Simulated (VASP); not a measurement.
# Fe3Pb (Fm-3m) in VASP: a series of runs, part 2 of 2

VASP 6.6.1. Earlier steps stand in the parts before.

### 3 Single point, PBE

This run uses another cell than the first one, of 14.50 Å³/atom.

Contents of INCAR:

```
  PREC = Accurate
  ENCUT = 520
  EDIFF = 1E-6
  ISMEAR = 0
  SIGMA = 0.1
  LREAL = F
  LASPH = T
  NELM = 80
  ALGO = Normal
  ISIF = 2
  LWAVE = F
  LCHARG = T
  GGA = PE
  LELF = T
  LVHAR = T
  NBANDS = 27
```

Contents of KPOINTS:

```
regular mesh
0
Gamma
  12 12 12
```

Contents of POSCAR:

```
Fe3Pb
1.0
    0.0000000000      3.0723652442      3.0723652442
    3.0723652442      0.0000000000      3.0723652442
    3.0723652442      3.0723652442      0.0000000000
Fe Pb
3 1
Direct
    0.2500000000      0.2500000000      0.2500000000
    0.7500000000      0.7500000000      0.7500000000
    0.5000000000      0.5000000000      0.5000000000
    0.0000000000      0.0000000000      0.0000000000
```

Potentials or basis: VASP PAW PBE potentials, release 64 (Fe, Pb_d).

Started as:

```bash
cat potpaw_PBE.64/Fe/POTCAR potpaw_PBE.64/Pb_d/POTCAR > POTCAR
mpirun -np 1 vasp_std > vasp.out
```

OUTCAR:

```text
PREC = Accurate
   ENCUT = 520
   EDIFF = 1E-6
   ISMEAR = 0
   LREAL = F
   LASPH = T
   NELM = 80
   ISIF = 2
   GGA = PE

 ion  position               nearest neighbor table
   1  0.250  0.250  0.250-   4 2.66   4 2.66   4 2.66   3 2.66   3 2.66   3 2.66   4 2.66   3 2.66
                             2 3.07   2 3.07   2 3.07   2 3.07   2 3.07   2 3.07
   2  0.750  0.750  0.750-   3 2.66   3 2.66   3 2.66   4 2.66   4 2.66   4 2.66   4 2.66   3 2.66
                             1 3.07   1 3.07   1 3.07   1 3.07   1 3.07   1 3.07
   3  0.500  0.500  0.500-   1 2.66   1 2.66   1 2.66   2 2.66   2 2.66   2 2.66   2 2.66   1 2.66
                             4 3.07   4 3.07   4 3.07   4 3.07   4 3.07   4 3.07
   4  0.000  0.000  0.000-   2 2.66   2 2.66   2 2.66   1 2.66   1 2.66   1 2.66   2 2.66   1 2.66
                             3 3.07   3 3.07   3 3.07   3 3.07   3 3.07   3 3.07

  LATTYP: Found a face centered cubic cell.
 ALAT       =     6.1447304884

  Lattice vectors:

 A1 = (   0.0000000000,   3.0723652442,   3.0723652442)
 A2 = (   3.0723652442,   0.0000000000,   3.0723652442)
 A3 = (   3.0723652442,   3.0723652442,   0.0000000000)

Analysis of symmetry for initial positions (statically):
=====================================================================
 Subroutine PRICEL returns:
 Original cell was already a primitive cell.

 Routine SETGRP: Setting up the symmetry group for a
 face centered cubic supercell.

 Subroutine GETGRP returns: Found 48 space group operations
 (whereof 48 operations were pure point group operations)
 out of a pool of 48 trial point group operations.

The static configuration has the point symmetry O_h .

Analysis of symmetry for dynamics (positions and initial velocities):
=====================================================================
 Subroutine PRICEL returns:
 Original cell was already a primitive cell.

 Routine SETGRP: Setting up the symmetry group for a
 face centered cubic supercell.

[... 127 lines left out ...]
     AMIX     =   0.40;   BMIX     =  1.00
     AMIX_MAG =   1.60;   BMIX_MAG =  1.00
  volume/ion in A,a.u.               =      14.50        97.86
  Fermi-wavevector in a.u.,A,eV,Ry     =   1.421848  2.686903 27.506244  2.021652
  Thomas-Fermi vector in A             =   2.542614
   LORBIT       =      0    0 simple, 1 ext, 2 COOP (PROOUT), +10 PAW based schemes
   GGA     = PE    functional components
   LHFCALC =     F    Hartree Fock is set to
   AEXX    =    0.0000 exact exchange contribution
   IVDW    =     0    specifies the selected vdW correction
   LEPSILON=     F    determine dielectric tensor
   LRPA    =     F    only Hartree local field effects (RPA)
 non-spin polarized calculation
 Gauss-broadening in eV      SIGMA  =   0.10
  energy-cutoff  :      520.00
  volume of cell :       58.00
 maximum number of plane-waves:      1588
   NGX = 17   NGY = 17   NGZ = 17

 number of electron      38.0000015 magnetization

 Free energy of the ion-electron system (eV)
  ---------------------------------------------------
  ext. energy  EPLUGINS =         0.00000000
  ---------------------------------------------------
  free energy    TOTEN  =       -24.82114521 eV

  energy without entropy =      -24.73358488  energy(sigma->0) =      -24.77736504

 E-fermi :   7.4842     XC(G=0): -12.4754

 val. band max:        7.4837653436   @ k =   0.4167   0.2500   0.0833
 cond. band min:       7.4859382960   @ k =  -0.3333   0.4167   0.1667
 fundamental gap:      0.0021729525
 Fermi energy:         7.4842097024

 k-point     1 :       0.0000    0.0000    0.0000
  band No.  band energies     occupation
      1      -9.3703      2.00000
      2      -9.3703      2.00000
      3      -9.3703      2.00000
      4      -9.2726      2.00000
      5      -9.2726      2.00000
      6      -3.8960      2.00000
[... 709 lines left out ...]
     26      13.4367      0.00000
     27      13.8960      0.00000

 [... further k-points ...]

------------------------ aborting loop because EDIFF is reached ----------------------------------------

  FORCE on cell =-STRESS in cart. coord.  units (eV):
  Direction    XX          YY          ZZ          XY          YZ          ZX
  --------------------------------------------------------------------------------------
  -------------------------------------------------------------------------------------
  Total       -3.8421945     -3.8421945     -3.8421945      0.0000000      0.0000000      0.0000000
  in kB     -106.1307911   -106.1307911   -106.1307911      0.0000000      0.0000000      0.0000000
  external PRESSURE =    -106.1307911 kB  Pullay stress =       0.0000000 kB

 VOLUME and BASIS-vectors are now :
 -----------------------------------------------------------------------------
  energy-cutoff  :      520.00
  volume of cell :       58.00
      direct lattice vectors                 reciprocal lattice vectors
     0.000000000  3.072365244  3.072365244    -0.162741068  0.162741068  0.162741068
     3.072365244  0.000000000  3.072365244     0.162741068 -0.162741068  0.162741068
     3.072365244  3.072365244  0.000000000     0.162741068  0.162741068 -0.162741068

 POSITION                                       TOTAL-FORCE (eV/Angst)
 -----------------------------------------------------------------------------------
      1.53618      1.53618      1.53618        -0.000000      0.000000     -0.000000
      4.60855      4.60855      4.60855        -0.000000      0.000000     -0.000000
      3.07237      3.07237      3.07237         0.000000     -0.000000      0.000000
      0.00000      0.00000      0.00000         0.000000     -0.000000      0.000000
 -----------------------------------------------------------------------------------
    total drift:                                0.000000     -0.000000      0.000000

  FREE ENERGIE OF THE ION-ELECTRON SYSTEM (eV)
  ---------------------------------------------------
  free  energy   TOTEN  =       -24.8211452143 eV

  energy  without entropy=      -24.7335848757  energy(sigma->0) =      -24.77736504
```

OSZICAR:

```text
N       E                     dE             d eps       ncg     rms          rms(c)
DAV:   1     0.348342556812E+03    0.34834E+03   -0.16982E+04  3888   0.183E+03
DAV:   2    -0.168767884485E+01   -0.35003E+03   -0.33900E+03  3888   0.413E+02
DAV:   3    -0.272770180687E+02   -0.25589E+02   -0.24354E+02  4105   0.147E+02
[... 11 lines left out ...]
DAV:  15    -0.248211657613E+02    0.20457E-03   -0.33574E-04  5003   0.182E-01    0.132E-01
DAV:  16    -0.248211451753E+02    0.20586E-04   -0.31445E-05  5991   0.612E-02    0.929E-02
DAV:  17    -0.248211482145E+02   -0.30392E-05   -0.21580E-06  2955   0.128E-02    0.753E-02
DAV:  18    -0.248211449673E+02    0.32472E-05   -0.17211E-05  4817   0.496E-02    0.126E-02
DAV:  19    -0.248211452143E+02   -0.24696E-06   -0.12025E-06  2395   0.109E-02
   1 F= -.24821145E+02 E0= -.24777365E+02  d E =-.875603E-01
```

Run time: 61 s. Hardware: 1 thread of Intel Xeon 6975P-C (Granite Rapids), shared host; peak memory 0.24 GiB.

What came out:

| Quantity | Value |
| --- | --- |
| Free energy | -24.8211 eV |
| Pressure | -10.6 GPa |
| Band gap on the k mesh | zero (bands 19 and 20 overlap by 0.19 eV) |

Caveat: the cell stands under tension; spin-orbit coupling is left out, which moves the levels of the heavy elements; the run has no spin polarisation.
